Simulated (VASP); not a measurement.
Write the native input for VASP 6.6.1 that does the following.

* Task: single point
* Functional: LDA
* Potentials or basis: VASP PAW LDA potentials, release 64 (Ga_d, As)
* Cutoff: 400 eV
* k mesh: 12 × 12 × 1
* Occupations: gaussian, width 0.02 eV
* Spin: no spin polarisation
* Dipole correction: yes
* Further INCAR settings: ALGO = Normal; EDIFF = 1e-06; NBANDS = 16; NELMDL = -8

The structure of GaAs lies in POSCAR:

```
GaAs
1.0
    3.8330000000      0.0000000000      0.0000000000
   -1.9165000000      3.3194753727      0.0000000000
    0.0000000000      0.0000000000     28.0000000000
Ga As
1 1
Direct
    0.3333333333      0.6666666667      0.5076607143
    0.6666666667      0.3333333333      0.4923392857
```

These files were run (other wordings do the same):

INCAR

```
  ALGO = Normal
  DIPOL = 0.5 0.5 0.500
  EDIFF = 1E-6
  ENCUT = 400
  GGA_COMPAT = F
  IDIPOL = 3
  ISIF = 2
  ISMEAR = 0
  LASPH = T
  LCHARG = F
  LDIPOL = T
  LREAL = F
  LWAVE = F
  NBANDS = 16
  NELM = 120
  NELMDL = -8
  PREC = Accurate
  SIGMA = 0.02
```

KPOINTS

```
k-points
0
Gamma
  12 12 1
```

Potentials or basis: VASP PAW LDA potentials, release 64 (Ga_d, As).

Launch:

```console
$ cat potpaw_LDA.64/Ga_d/POTCAR potpaw_LDA.64/As/POTCAR > POTCAR
$ mpirun -np 1 vasp_std > vasp.out
```

Results of the run:

The largest force is 0.452 eV/Å and the band gap on the k mesh is 1.80 eV (least direct gap 1.94 eV).

Wall time 2.2 min on 1 thread of Intel Xeon 8481C, on a shared host, peak memory 0.32 GiB.
